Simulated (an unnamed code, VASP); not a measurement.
**Two plane-wave programs on W**

File POSCAR:

```
W
1.0
    2.8627105928      0.0000000000      0.0000000000
   -1.4313552964      2.4791800970      0.0000000000
    0.0000000000      0.0000000000      5.1462824117
W
2
Direct
    0.3333333333      0.6666666667      0.2500000000
    0.6666666667      0.3333333333      0.7500000000
```

File INCAR.step1:

```
PREC     = Accurate       # precision mode
ENCUT    = 520            # plane-wave cutoff, eV
ISMEAR   = -1             # smearing method
SIGMA    = 0.1            # smearing width, eV
LREAL    = F              # projectors in reciprocal space
LASPH    = T              # aspherical terms in the spheres
NELM     = 80             # most SCF steps
NBANDS   = 21             # bands
GGA      = PE             # functional
ALGO     = Normal         # electronic algorithm
EDIFF    = 1E-4           # SCF threshold, eV
LWAVE    = T              # write WAVECAR
LCHARG   = F              # write CHGCAR
```

INCAR.step2

```
PREC     = Accurate       # precision mode
ENCUT    = 520            # plane-wave cutoff, eV
EDIFF    = 1E-6           # SCF threshold, eV
ISMEAR   = -1             # smearing method
SIGMA    = 0.1            # smearing width, eV
LREAL    = F              # projectors in reciprocal space
LASPH    = T              # aspherical terms in the spheres
NELM     = 80             # most SCF steps
ALGO     = Normal         # electronic algorithm
ISIF     = 2              # what is computed and relaxed
LWAVE    = F              # write WAVECAR
LCHARG   = T              # write CHGCAR
METAGGA  = R2SCAN         # meta-GGA
LMIXTAU  = T            
LELF     = T              # ELF
LVHAR    = T            
NBANDS   = 21             # bands
ISTART   = 1
```

KPOINTS

```
regular mesh
0
Gamma
  15 15 7
```

Input for the unnamed code:

```yaml
crystal:
  lattice:
    - [2.8627105928, 0.0, 0.0]
    - [-1.4313552964, 2.479180097, 0.0]
    - [0.0, 0.0, 5.1462824117]
  atoms:
    - { symbol: W, position: [0.3333333333, 0.6666666667, 0.25] }
    - { symbol: W, position: [0.6666666667, 0.3333333333, 0.75] }
hamiltonian:
  xc: r2scan
  pseudopotentials:
    kind: paw
    paw:
      W: "pseudopotentials/W.paw"
basis:
  ecutwfc: 500
  fft_grid_basis: typed
kpoints:
  mp_grid: { grid: [15, 15, 7], shift: [0, 0, 0] }
magnetization:
  spin_polarized: false
scf:
  occupations: { method: fermi_dirac, width: 0.1 }
  lower_state_search: "off"
output:
  stress: true
  write_density: true
  write_potential: true
  elf: true
  volumetric_format: npy
```

Alike in both runs: task single point; functional r2SCAN; k mesh 15 × 15 × 7; occupations fermi-dirac, width 0.1 eV; no spin polarisation.

|  | VASP | unnamed code |
| --- | --- | --- |
| version | VASP 6.6.1 | unnamed code |
| potentials or method | VASP PAW PBE potentials, release 64 (W_sv) | plane waves (500 eV) with PAW, scalar-relativistic |
| plane-wave cutoff (eV) | 520 | 500 |
| valence electrons in the cell | 28 | 28 |

The unnamed code gave:

| Item | Value |
| --- | --- |
| pressure (GPa) | -26.5 |
| traceless stress, the component that is largest in VASP (GPa) | 3.91 |

Estimate VASP's values.

pressure (GPa): -25.9; traceless stress, the component that is largest in VASP (GPa): 3.92.

VASP's potentials were made for PBE, not for r2SCAN. With one functional, cell and mesh, what is left measures potentials, basis and numerics.

Spin-orbit coupling is off throughout.

How long it took:

- unnamed code: 12 s of wall time on 1 thread of an Intel Xeon Platinum 8259CL (Skylake/Cascade Lake), started by `dft run input.yaml --threads 1 --pin off --max-ram 3584MiB --backend cpu --events-out ev --progress --plain --runs-dir out`.

Each time is that of a single run on a shared host, so it is rough. A run may also have computed things that aren't shown. The unnamed code was a development build.
